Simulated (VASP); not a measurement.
# WC in VASP: single point with PBE

Aim: the single point of WC with PBE.

Program: VASP 6.6.1. These are calculated values, not measurements. Logs are shortened: lines on timing, memory, paths and dates and some standing lists are left out, and cuts for length are marked.

### Step 1. The cell of the first run

The cell holds a slab with vacuum, 4 atoms: a = 2.906 Å, b = 2.907 Å, c = 19.255 Å, α = 90.00°, β = 90.00°, γ = 120.00°.

### Step 2. Single point, PBE

INCAR reads:

```
SYSTEM = WC
  PREC = Accurate
  ENCUT = 520
  EDIFF = 1E-6
  ISMEAR = -1
  SIGMA = 0.1
  LREAL = .FALSE.
  LASPH = .TRUE.
  NELM = 120
  ALGO = Normal
  ISIF = 2
  LWAVE = .FALSE.
  LCHARG = .TRUE.
  LDIPOL = .TRUE.
  IDIPOL = 3
  DIPOL = 0.5 0.5 0.500
  GGA = PE
  LELF = .TRUE.
  LVHAR = .TRUE.
  LVACPOTAV = .TRUE.
  NBANDS = 26
  GGA_COMPAT = .FALSE.
  NELMDL = -8
```

KPOINTS reads:

```
regular mesh
0
G
  7 7 1
  0 0 0
```

POSCAR reads:

```
WC
1.0
    2.9065000000      0.0000000000      0.0000000000
   -1.4532500000      2.5171028361      0.0000000000
    0.0000000000      0.0000000000     19.2549000000
W C
2 2
Direct
    0.0000000000      0.0000000000      0.3895112413
    0.0000000000      0.0000000000      0.5368295862
    0.6666670000      0.3333330000      0.4631704138
    0.6666670000      0.3333330000      0.6104887587
```

Potentials or basis: VASP PAW PBE potentials, release 64 (W_sv, C).

Started as:

```bash
> cat potpaw_PBE.64/W_sv/POTCAR potpaw_PBE.64/C/POTCAR > POTCAR
> mpirun -np 1 vasp_std > vasp.out
```

OUTCAR:

```text
SYSTEM = WC
   PREC = Accurate
   ENCUT = 520
   EDIFF = 1E-6
   ISMEAR = -1
   LREAL = .FALSE.
   LASPH = .TRUE.
   NELM = 120
   ISIF = 2
   GGA = PE
   NELMDL = -8

 ion  position               nearest neighbor table
   1  0.000  0.000  0.390-   3 2.20   3 2.20   3 2.20   2 2.84
   2  0.000  0.000  0.537-   3 2.20   4 2.20   3 2.20   3 2.20   4 2.20   4 2.20   1 2.84
   3  0.667  0.333  0.463-   2 2.20   1 2.20   2 2.20   2 2.20   1 2.20   1 2.20
   4  0.667  0.333  0.610-   2 2.20   2 2.20   2 2.20

  LATTYP: Found a hexagonal cell.
 ALAT       =     2.9065000000
 C/A-ratio  =     6.6247720626

  Lattice vectors:

 A1 = (   2.9065000000,   0.0000000000,   0.0000000000)
 A2 = (  -1.4532500000,   2.5171028361,   0.0000000000)
 A3 = (   0.0000000000,   0.0000000000,  19.2549000000)

Analysis of symmetry for initial positions (statically):
=====================================================================
 Subroutine PRICEL returns:
 Original cell was already a primitive cell.

 Routine SETGRP: Setting up the symmetry group for a
 hexagonal supercell.

 Subroutine GETGRP returns: Found  6 space group operations
 (whereof  6 operations were pure point group operations)
 out of a pool of 24 trial point group operations.

The static configuration has the point symmetry C_3v.

Analysis of symmetry for dynamics (positions and initial velocities):
=====================================================================
 Subroutine PRICEL returns:
 Original cell was already a primitive cell.

 Routine SETGRP: Setting up the symmetry group for a
 hexagonal supercell.

 Subroutine GETGRP returns: Found  6 space group operations
 (whereof  6 operations were pure point group operations)
 out of a pool of 24 trial point group operations.

The dynamic configuration has the point symmetry C_3v.

 Subroutine INISYM returns: Found  6 space group operations
 (whereof  6 operations are pure point group operations),
 and found     1 'primitive' translations

----------------------------------------------------------------------------------------

                                     Primitive cell

  volume of cell :     140.8681

  direct lattice vectors                    reciprocal lattice vectors
     2.906500000  0.000000000  0.000000000     0.344056425  0.198641070  0.000000000
    -1.453250000  2.517102836  0.000000000     0.000000000  0.397282139  0.000000000
     0.000000000  0.000000000 19.254900000     0.000000000  0.000000000  0.051934832

  length of vectors
[... 74 lines left out ...]
   NFREE  =      0    steps in history (QN), initial steepest desc. (CG)
   ISIF   =      2    stress and relaxation
   ISYM   =      2    0-nonsym 1-usesym 2-fastsym
   POTIM  = 0.5000    time-step for ionic-motion
   TEBEG  =    0.0;   TEEND  =   0.0 temperature during run
   PSTRESS=    0.0 pullay stress
   NELECT =      36.0000    total number of electrons
   NUPDOWN=      -1.0000    fix difference up-down
   EMIN   =  10.00;   EMAX   =-10.00  energy-range for DOS
   EFERMI =   0.00;   METHOD = LEGACY
   ISMEAR =    -1;   SIGMA  =   0.10  broadening in eV -4-tet -1-fermi 0-gaus
   EFERMI_NEDOS =   21; number of points for ismear=-14 and -15
   IALGO  =     38    algorithm
   IMIX   =      4    mixing-type and parameters
     AMIX     =   0.40;   BMIX     =  1.00
     AMIX_MAG =   1.60;   BMIX_MAG =  1.00
  volume/ion in A,a.u.               =      35.22       237.66
  Fermi-wavevector in a.u.,A,eV,Ry     =   1.038895  1.963226 14.684794  1.079302
  Thomas-Fermi vector in A             =   2.173400
   LORBIT       =      0    0 simple, 1 ext, 2 COOP (PROOUT), +10 PAW based schemes
   GGA     = PE    functional components
   LHFCALC =     F    Hartree Fock is set to
   AEXX    =    0.0000 exact exchange contribution
   IVDW    =     0    specifies the selected vdW correction
   LEPSILON=     F    determine dielectric tensor
   LRPA    =     F    only Hartree local field effects (RPA)
 non-spin polarized calculation
  energy-cutoff  :      520.00
  volume of cell :      140.87
 maximum number of plane-waves:      3875
 NGX is ok and might be reduce to    24

 dipolmoment           0.000000      0.000000     -0.030931 electrons x Angstroem

 number of electron      36.0000001 magnetization

 dipolmoment           0.000000      0.000000      0.050756 electrons x Angstroem

 Free energy of the ion-electron system (eV)
  ---------------------------------------------------
  ext. energy  EPLUGINS =         0.00000000
  ---------------------------------------------------
  free energy    TOTEN  =       -39.71491293 eV

  energy without entropy =      -39.63954958  energy(sigma->0) =      -39.67723125

 E-fermi :  -0.6519     XC(G=0):  -5.2166

 val. band max:       -0.7032235059   @ k =   0.4286   0.1429   0.0000
 cond. band min:      -0.6088574180   @ k =   0.4286  -0.0000   0.0000
 fundamental gap:      0.0943660879
 Fermi energy:        -0.6519453462

 k-point     1 :       0.0000    0.0000    0.0000
  band No.  band energies     occupation
      1     -74.6943      2.00000
      2     -74.4383      2.00000
      3     -39.1632      2.00000
      4     -38.6779      2.00000
      5     -38.4439      2.00000
      6     -38.4438      2.00000
[... 221 lines left out ...]
     25       6.0766      0.00000
     26       6.4302      0.00000

------------------------ aborting loop because EDIFF is reached ----------------------------------------

  FORCE on cell =-STRESS in cart. coord.  units (eV):
  Direction    XX          YY          ZZ          XY          YZ          ZX
  --------------------------------------------------------------------------------------
  -------------------------------------------------------------------------------------
  Total       -1.7091677     -1.7091677     -6.2847241     -0.0000000      0.0000000     -0.0000000
  in kB      -19.4393936    -19.4393936    -71.4799508     -0.0000000      0.0000000     -0.0000000
  external PRESSURE =     -36.7862460 kB  Pullay stress =       0.0000000 kB

 VOLUME and BASIS-vectors are now :
 -----------------------------------------------------------------------------
  energy-cutoff  :      520.00
  volume of cell :      140.87
      direct lattice vectors                 reciprocal lattice vectors
     2.906500000  0.000000000  0.000000000     0.344056425  0.198641070  0.000000000
    -1.453250000  2.517102836  0.000000000     0.000000000  0.397282139  0.000000000
     0.000000000  0.000000000 19.254900000     0.000000000  0.000000000  0.051934832

 POSITION                                       TOTAL-FORCE (eV/Angst)
 -----------------------------------------------------------------------------------
      0.00000      0.00000      7.50000        -0.000000      0.000000      0.782994
      0.00000      0.00000     10.33660        -0.000000      0.000000      5.404568
      1.45325      0.83903      8.91830        -0.000000      0.000000     -1.670043
      1.45325      0.83903     11.75490         0.000000     -0.000000     -4.517519
 -----------------------------------------------------------------------------------
    total drift:                               -0.000712      0.000411      0.000056

  FREE ENERGIE OF THE ION-ELECTRON SYSTEM (eV)
  ---------------------------------------------------
  free  energy   TOTEN  =       -39.7149129265 eV

  energy  without entropy=      -39.6395495779  energy(sigma->0) =      -39.67723125

 vacuum level on the upper side and lower side of the slab         5.609         4.353
```

OSZICAR:

```text
N       E                     dE             d eps       ncg     rms          rms(c)
DAV:   1     0.332230557533E+03    0.33223E+03   -0.21674E+04   504   0.126E+03
DAV:   2    -0.275909080516E+02   -0.35982E+03   -0.35133E+03   496   0.362E+02
DAV:   3    -0.454079923669E+02   -0.17817E+02   -0.17408E+02   522   0.789E+01
[... 22 lines left out ...]
DAV:  26    -0.397148707368E+02   -0.24420E-04   -0.14068E-06   424   0.538E-03    0.415E-03
DAV:  27    -0.397149027053E+02   -0.31968E-04   -0.58709E-06   412   0.121E-02    0.175E-03
DAV:  28    -0.397149088958E+02   -0.61905E-05   -0.85810E-07   358   0.454E-03    0.122E-03
DAV:  29    -0.397149122375E+02   -0.33417E-05   -0.29265E-07   360   0.361E-03    0.660E-04
DAV:  30    -0.397149129265E+02   -0.68902E-06   -0.89196E-08   328   0.136E-03
   1 F= -.39714913E+02 E0= -.39677231E+02  d E =-.753633E-01
```

It took 88 s on 1 thread of Intel Xeon 8481C, shared host; peak memory 0.27 GiB.

Results:

- Free energy: -39.7149 eV
- Largest force: 5.405 eV/Å
- Band gap on the k mesh: zero (bands 18 and 19 overlap by 0.58 eV)

Forces on the atoms (eV/Å):
```
W    0.000  0.000  0.783
W    0.000  0.000  5.405
C    0.000  0.000 -1.670
C    0.000  0.000 -4.518
```

Levels at points of the mesh, in eV from the Fermi level:
| k point | band 14 | band 15 | band 16 | band 17 | band 18 | band 19 | band 20 | band 21 | band 22 | band 23 |
| --- | --- | --- | --- | --- | --- | --- | --- | --- | --- | --- |
| (0.00, 0.00, 0.00) | -2.84 | -1.17 | -1.17 | -0.90 | 0.24 | 0.24 | 0.39 | 2.28 | 2.37 | 2.37 |

Caveat: spin-orbit coupling is left out, which moves the levels of the heavy elements.

The gap in the log of VASP goes by the Fermi energy; the results here count the filled bands.